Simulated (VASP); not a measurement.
# Si62Sb (a cell with a defect) in VASP: single point with PBEsol

Aim: the single point of Si62Sb (a cell with a defect) with PBEsol.

All numbers are computed with VASP 6.6.1; they aren't measurements. Logs are shortened: lines on timing, memory, paths and dates and some standing lists are left out, and cuts for length are marked.

## (1) The cell of the first run

The cell holds a defect, 63 atoms: a = 10.866 Å, b = 10.866 Å, c = 10.866 Å, α = 90.00°, β = 90.00°, γ = 90.00°.

## (2) Single point, PBEsol

Contents of INCAR:

```
SYSTEM = Si62Sb
  PREC = Accurate
  ENCUT = 400
  EDIFF = 1E-6
  ISMEAR = -1
  SIGMA = 0.05
  LREAL = Auto
  LASPH = .True.
  NELM = 120
  ALGO = Normal
  ISIF = 2
  LWAVE = .False.
  LCHARG = .True.
  GGA = PS
  LELF = .True.
  LVHAR = .True.
  NBANDS = 164
  NELECT = 252.0
  GGA_COMPAT = .False.
```

Contents of KPOINTS:

```
regular mesh
0
Gamma
  1 1 1
  0 0 0
```

Contents of POSCAR:

```
Si62Sb
1.0
   10.8655790000      0.0000000000      0.0000000000
    0.0000000000     10.8655790000      0.0000000000
    0.0000000000      0.0000000000     10.8655790000
Si Sb
62 1
Direct
    0.0010800000      0.0005800000      0.0006600000
    0.0003100000      0.9998300000      0.5015400000
    0.0003000000      0.5014700000      0.9998800000
    0.0010100000      0.5002100000      0.5002900000
    0.5019600000      0.9998400000      0.9998900000
    0.5007000000      0.0005200000      0.5002900000
    0.5007000000      0.5002200000      0.0006000000
    0.1258000000      0.1253000000      0.1253800000
    0.1261300000      0.1256500000      0.6249000000
    0.1261200000      0.6248200000      0.1257100000
    0.1251400000      0.6257200000      0.6258300000
    0.6253200000      0.1256500000      0.1257100000
    0.6262600000      0.1246200000      0.6258400000
    0.6262400000      0.6257300000      0.1247300000
    0.2512400000      0.2507600000      0.0000300000
    0.2511200000      0.2506000000      0.4993300000
    0.2506900000      0.7498600000      0.0009500000
    0.2546200000      0.7467800000      0.5023700000
    0.7503800000      0.2501900000      0.0009400000
    0.7472200000      0.2541200000      0.5023300000
    0.7514200000      0.7509100000      0.0006000000
    0.7525600000      0.7520700000      0.4997500000
    0.3758500000      0.3753300000      0.1251400000
    0.3786500000      0.3780600000      0.6163500000
    0.3752300000      0.8738600000      0.1266500000
    0.3764900000      0.8757400000      0.6259600000
    0.8743300000      0.3747400000      0.1266900000
    0.8762000000      0.3759700000      0.6259300000
    0.8760700000      0.8755600000      0.1258800000
    0.8759600000      0.8754300000      0.6266700000
    0.2512400000      0.9999400000      0.2508200000
    0.2506700000      0.0008800000      0.7499500000
    0.2511000000      0.4992300000      0.2506800000
    0.2546900000      0.5022400000      0.7467800000
    0.7503700000      0.0008800000      0.2502500000
    0.7514400000      0.0004900000      0.7510000000
    0.7471900000      0.5022200000      0.2542600000
    0.7525400000      0.4996700000      0.7521300000
    0.3758200000      0.1250400000      0.3754000000
    0.3752200000      0.1266100000      0.8739200000
    0.3784600000      0.6165100000      0.3780300000
    0.3764800000      0.6258600000      0.8757900000
    0.8743400000      0.1266100000      0.3748000000
    0.8760800000      0.1258000000      0.8756400000
    0.8762000000      0.6258400000      0.3760500000
    0.8759200000      0.6265900000      0.8755100000
    0.0004600000      0.2507600000      0.2508300000
    0.0013600000      0.2502000000      0.7499500000
    0.0013600000      0.7498600000      0.2502800000
    0.0010100000      0.7509100000      0.7510000000
    0.4997400000      0.2506000000      0.2506900000
    0.5027600000      0.2541200000      0.7468300000
    0.5027700000      0.7467900000      0.2541900000
    0.5002000000      0.7520700000      0.7521500000
    0.1255600000      0.3753300000      0.3754300000
    0.1271200000      0.3747400000      0.8739100000
    0.1270900000      0.8738500000      0.3748100000
    0.1263000000      0.8755600000      0.8756500000
    0.6167300000      0.3780700000      0.3782400000
    0.6263500000      0.3759800000      0.8758100000
    0.6263700000      0.8757500000      0.3760600000
    0.6271000000      0.8754500000      0.8755400000
    0.5952600000      0.5947300000      0.5948200000
```

Potentials or basis: VASP PAW PBE potentials, release 64 (Si, Sb).

The run is started by

```
cat potpaw_PBE.64/Si/POTCAR potpaw_PBE.64/Sb/POTCAR > POTCAR
mpirun -np 1 vasp_gam > vasp.out
```

OUTCAR:

```text
SYSTEM = Si62Sb
   PREC = Accurate
   ENCUT = 400
   EDIFF = 1E-6
   ISMEAR = -1
   LREAL = Auto
   LASPH = .True.
   NELM = 120
   ISIF = 2
   GGA = PS
   NELECT = 252.0

 ion  position               nearest neighbor table
   1  0.001  0.001  0.001-   8 2.35  44 2.35  29 2.35  58 2.35
   2  0.000  1.000  0.502-  30 2.35   9 2.35  57 2.38  43 2.38
   3  0.000  0.501  1.000-  46 2.35  10 2.35  27 2.38  56 2.38
   4  0.001  0.500  0.500-  55 2.35  45 2.35  28 2.35  11 2.35
   5  0.502  1.000  1.000-  62 2.35  12 2.35  25 2.38  40 2.38
   6  0.501  0.001  0.500-  39 2.35  26 2.35  61 2.35  13 2.35
[... 54 lines left out ...]
  61  0.626  0.876  0.376-  22 2.34  53 2.35   6 2.35  35 2.35
  62  0.627  0.875  0.876-  54 2.34   5 2.35  36 2.35  21 2.35
  63  0.595  0.595  0.595-  38 2.63  22 2.63  54 2.63  59 3.34  24 3.34  41 3.34

  LATTYP: Found a simple cubic cell.
 ALAT       =    10.8655790000

  Lattice vectors:

 A1 = (  10.8655790000,   0.0000000000,   0.0000000000)
 A2 = (   0.0000000000,  10.8655790000,   0.0000000000)
 A3 = (   0.0000000000,   0.0000000000,  10.8655790000)

Analysis of symmetry for initial positions (statically):
=====================================================================
 Subroutine PRICEL returns:
 Original cell was already a primitive cell.

 Routine SETGRP: Setting up the symmetry group for a
 simple cubic supercell.

 Subroutine GETGRP returns: Found  1 space group operations
 (whereof  1 operations were pure point group operations)
 out of a pool of 48 trial point group operations.

The static configuration has the point symmetry C_1 .

Analysis of symmetry for dynamics (positions and initial velocities):
=====================================================================
 Subroutine PRICEL returns:
 Original cell was already a primitive cell.

 Routine SETGRP: Setting up the symmetry group for a
 simple cubic supercell.

 Subroutine GETGRP returns: Found  1 space group operations
 (whereof  1 operations were pure point group operations)
 out of a pool of 48 trial point group operations.

The dynamic configuration has the point symmetry C_1 .

 Subroutine INISYM returns: Found  1 space group operations
 (whereof  1 operations are pure point group operations),
 and found     1 'primitive' translations

----------------------------------------------------------------------------------------

                                     Primitive cell

  volume of cell :    1282.7990

  direct lattice vectors                    reciprocal lattice vectors
    10.865579000  0.000000000  0.000000000     0.092033752  0.000000000  0.000000000
     0.000000000 10.865579000  0.000000000     0.000000000  0.092033752  0.000000000
     0.000000000  0.000000000 10.865579000     0.000000000  0.000000000  0.092033752

  length of vectors
    10.865579000 10.865579000 10.865579000     0.092033752  0.092033752  0.092033752

  position of ions in fractional coordinates (direct lattice)
     0.001080000  0.000580000  0.000660000
     0.000310000  0.999830000  0.501540000
     0.000300000  0.501470000  0.999880000
     0.001010000  0.500210000  0.500290000
     0.501960000  0.999840000  0.999890000
     0.500700000  0.000520000  0.500290000
[... 55 lines left out ...]
     0.627100000  0.875450000  0.875540000
     0.595260000  0.594730000  0.594820000

  ion indices of the primitive-cell ions
   primitive index   ion index
                 1           1
                 2           2
                 3           3
                 4           4
                 5           5
                 6           6
[... 55 lines left out ...]
                62          62
                63          63

----------------------------------------------------------------------------------------

 KPOINTS: regular mesh

Automatic generation of k-mesh.
 Grid dimensions read from file:
 generate k-points for:    1    1    1

 Generating k-lattice:

  Cartesian coordinates                     Fractional coordinates (reciprocal lattice)
     0.092033752  0.000000000  0.000000000     1.000000000  0.000000000  0.000000000
     0.000000000  0.092033752  0.000000000     0.000000000  1.000000000  0.000000000
     0.000000000  0.000000000  0.092033752     0.000000000  0.000000000  1.000000000

  Length of vectors
     0.092033752  0.092033752  0.092033752

  Shift w.r.t. Gamma in fractional coordinates (k-lattice)
     0.000000000  0.000000000  0.000000000

 Subroutine IBZKPT returns following result:
 ===========================================

 Found      1 irreducible k-points:

 Following reciprocal coordinates:
            Coordinates               Weight
  0.000000  0.000000  0.000000      1.000000
   k-points           NKPTS =      1   k-points in BZ     NKDIM =      1   number of bands    NBANDS=    164
   number of dos      NEDOS =    301   number of ions     NIONS =     63
   total plane-waves  NPLWV = 373248
   dimension x,y,z NGX =    72 NGY =   72 NGZ =   72
   dimension x,y,z NGXF=   144 NGYF=  144 NGZF=  144
   ions per type =              62   1
   NGX,Y,Z   is equivalent  to a cutoff of  11.02, 11.02, 11.02 a.u.
   NGXF,Y,Z  is equivalent  to a cutoff of  22.03, 22.03, 22.03 a.u.
 SYSTEM =  Si62Sb
   PREC   = accura    normal or accurate (medium, high low for compatibility)
   ISTART =      0    job   : 0-new  1-cont  2-samecut
   ICHARG =      2    charge: 1-file 2-atom 10-const
   ISPIN  =      1    spin polarized calculation?
   LNONCOLLINEAR =      F non collinear calculations
   LSORBIT =      F    spin-orbit coupling
   LASPH  =      T    aspherical Exc in radial PAW
   ENCUT  =  400.0 eV  29.40 Ry    5.42 a.u.  17.72 17.72 17.72*2*pi/ulx,y,z
   NELM   =    120;   NELMIN=  2; NELMDL= -5     # of ELM steps
   EDIFF  = 0.1E-05   stopping-criterion for ELM
   LREAL  =      T    real-space projection
   EDIFFG = 0.1E-04   stopping-criterion for IOM
   NSW    =      0    number of steps for IOM
   IBRION =     -1    ionic relax: 0-MD 1-quasi-New 2-CG
   NFREE  =      0    steps in history (QN), initial steepest desc. (CG)
   ISIF   =      2    stress and relaxation
   ISYM   =      2    0-nonsym 1-usesym 2-fastsym
   POTIM  = 0.5000    time-step for ionic-motion
   TEBEG  =    0.0;   TEEND  =   0.0 temperature during run
   PSTRESS=    0.0 pullay stress
   NELECT =     252.0000    total number of electrons
   NUPDOWN=      -1.0000    fix difference up-down
   EMIN   =  10.00;   EMAX   =-10.00  energy-range for DOS
   EFERMI =   0.00;   METHOD = LEGACY
   ISMEAR =    -1;   SIGMA  =   0.05  broadening in eV -4-tet -1-fermi 0-gaus
   EFERMI_NEDOS =   21; number of points for ismear=-14 and -15
   IALGO  =     38    algorithm
   IMIX   =      4    mixing-type and parameters
     AMIX     =   0.40;   BMIX     =  1.00
     AMIX_MAG =   1.60;   BMIX_MAG =  1.00
  volume/ion in A,a.u.               =      20.36       137.41
  Fermi-wavevector in a.u.,A,eV,Ry     =   0.951675  1.798406 12.322605  0.905686
  Thomas-Fermi vector in A             =   2.080167
   LORBIT       =      0    0 simple, 1 ext, 2 COOP (PROOUT), +10 PAW based schemes
   GGA     = PS    functional components
   LHFCALC =     F    Hartree Fock is set to
   AEXX    =    0.0000 exact exchange contribution
   IVDW    =     0    specifies the selected vdW correction
   LEPSILON=     F    determine dielectric tensor
   LRPA    =     F    only Hartree local field effects (RPA)
 non-spin polarized calculation
  energy-cutoff  :      400.00
  volume of cell :     1282.80
 maximum number of plane-waves:     11564
 NGX is ok and might be reduce to    70

 number of electron     251.9999978 magnetization

 Free energy of the ion-electron system (eV)
  ---------------------------------------------------
  ext. energy  EPLUGINS =         0.00000000
  ---------------------------------------------------
  free energy    TOTEN  =      -357.40041697 eV

  energy without entropy =     -357.31361127  energy(sigma->0) =     -357.35701412

 E-fermi :   6.1184     XC(G=0):  -9.4983

 val. band max:        6.0152276123   @ k =   0.0000   0.0000   0.0000
 cond. band min:       6.2750740778   @ k =   0.0000   0.0000   0.0000
 fundamental gap:      0.2598464654
 Fermi energy:         6.1184307931

 k-point     1 :       0.0000    0.0000    0.0000
  band No.  band energies     occupation
      1      -6.2036      2.00000
      2      -5.2192      2.00000
      3      -5.1284      2.00000
      4      -5.1283      2.00000
      5      -5.1113      2.00000
      6      -5.1109      2.00000
[... 130 lines left out ...]
    137       6.8633      0.00000
    138       6.8753      0.00000
 [bands above 138 left out]

------------------------ aborting loop because EDIFF is reached ----------------------------------------

  FORCE on cell =-STRESS in cart. coord.  units (eV):
  Direction    XX          YY          ZZ          XY          YZ          ZX
  --------------------------------------------------------------------------------------
  -------------------------------------------------------------------------------------
  Total       -5.9603715     -5.9311017     -5.9570030      2.2856971      2.2774139      2.3038282
  in kB       -7.4443244     -7.4077673     -7.4401173      2.8547668      2.8444213      2.8774120
  external PRESSURE =      -7.4307363 kB  Pullay stress =       0.0000000 kB

 VOLUME and BASIS-vectors are now :
 -----------------------------------------------------------------------------
  energy-cutoff  :      400.00
  volume of cell :     1282.80
      direct lattice vectors                 reciprocal lattice vectors
    10.865579000  0.000000000  0.000000000     0.092033752  0.000000000  0.000000000
     0.000000000 10.865579000  0.000000000     0.000000000  0.092033752  0.000000000
     0.000000000  0.000000000 10.865579000     0.000000000  0.000000000  0.092033752

 POSITION                                       TOTAL-FORCE (eV/Angst)
 -----------------------------------------------------------------------------------
      0.01173      0.00630      0.00717         0.031718      0.030976      0.031380
      0.00337     10.86373      5.44952         0.122582      0.123664     -0.143950
      0.00326      5.44876     10.86428         0.123387     -0.144114      0.123812
      0.01097      5.43507      5.43594         0.019050      0.033442      0.033835
      5.45409     10.86384     10.86438        -0.144101      0.123130      0.122868
      5.44040      0.00565      5.43594         0.035731      0.020800      0.034203
[... 55 lines left out ...]
      6.81380      9.51227      9.51325         0.143168     -0.088585     -0.088783
      6.46784      6.46209      6.46306        -0.008739     -0.001622     -0.005959
 -----------------------------------------------------------------------------------
    total drift:                               -0.027019     -0.011791     -0.015268

  FREE ENERGIE OF THE ION-ELECTRON SYSTEM (eV)
  ---------------------------------------------------
  free  energy   TOTEN  =      -357.4004169687 eV

  energy  without entropy=     -357.3136112706  energy(sigma->0) =     -357.35701412
```

Run time: 3.6 min. Hardware: 1 thread of Intel Xeon 8481C, shared host; peak memory 0.7 GiB.

What came out:

```yaml
Free_energy: -357.4004 eV
Largest_force: 0.324 eV/Å
```

Forces on the atoms (eV/Å):
```
Si   0.032  0.031  0.031
Si   0.123  0.124 -0.144
Si   0.123 -0.144  0.124
Si   0.019  0.033  0.034
Si  -0.144  0.123  0.123
Si   0.036  0.021  0.034
Si   0.035  0.033  0.019
Si  -0.024 -0.024 -0.024
Si  -0.118 -0.119  0.054
Si  -0.117  0.054 -0.118
Si   0.034 -0.024 -0.025
Si   0.054 -0.118 -0.118
Si  -0.026  0.034 -0.025
Si  -0.023 -0.024  0.035
Si   0.001 -0.002  0.040
Si   0.086  0.086 -0.102
Si   0.052  0.058  0.038
Si  -0.006 -0.008 -0.118
Si   0.057  0.053  0.040
Si  -0.008 -0.004 -0.118
Si   0.037  0.037  0.065
Si   0.138  0.137 -0.258
Si  -0.037 -0.037 -0.074
Si  -0.028 -0.027  0.273
Si   0.040 -0.086 -0.017
Si   0.012 -0.046 -0.023
Si  -0.086  0.041 -0.018
Si  -0.045  0.012 -0.023
Si  -0.015 -0.015 -0.061
Si  -0.090 -0.089  0.142
Si   0.000  0.039 -0.002
Si   0.053  0.039  0.058
Si   0.084 -0.100  0.084
Si  -0.005 -0.119 -0.008
Si   0.058  0.040  0.053
Si   0.038  0.065  0.038
Si  -0.009 -0.118 -0.005
Si   0.139 -0.258  0.139
Si  -0.036 -0.073 -0.036
Si   0.039 -0.018 -0.085
Si  -0.027  0.268 -0.025
Si   0.013 -0.023 -0.046
Si  -0.086 -0.018  0.041
Si  -0.016 -0.062 -0.015
Si  -0.046 -0.023  0.013
Si  -0.089  0.142 -0.089
Si   0.038 -0.001 -0.001
Si   0.041  0.053  0.057
Si   0.039  0.058  0.052
Si   0.066  0.037  0.038
Si  -0.101  0.085  0.087
Si  -0.117 -0.004 -0.009
Si  -0.116 -0.008 -0.005
Si  -0.260  0.137  0.137
Si  -0.072 -0.036 -0.036
Si  -0.019  0.042 -0.087
Si  -0.018 -0.086  0.041
Si  -0.062 -0.016 -0.016
Si   0.274 -0.028 -0.029
Si  -0.023  0.012 -0.046
Si  -0.023 -0.047  0.012
Si   0.143 -0.089 -0.089
Sb  -0.009 -0.002 -0.006
```

Caveat: the k points lie up to 0.58 Å⁻¹ apart; the cell carries a net charge on a neutralising background, which shifts energy and pressure; the cell is charged against a uniform background, so pressure and absolute levels hang on convention; the PAW data sets were made with another functional, which shifts forces and pressure a little; spin-orbit coupling is left out, which moves the levels of the heavy elements.
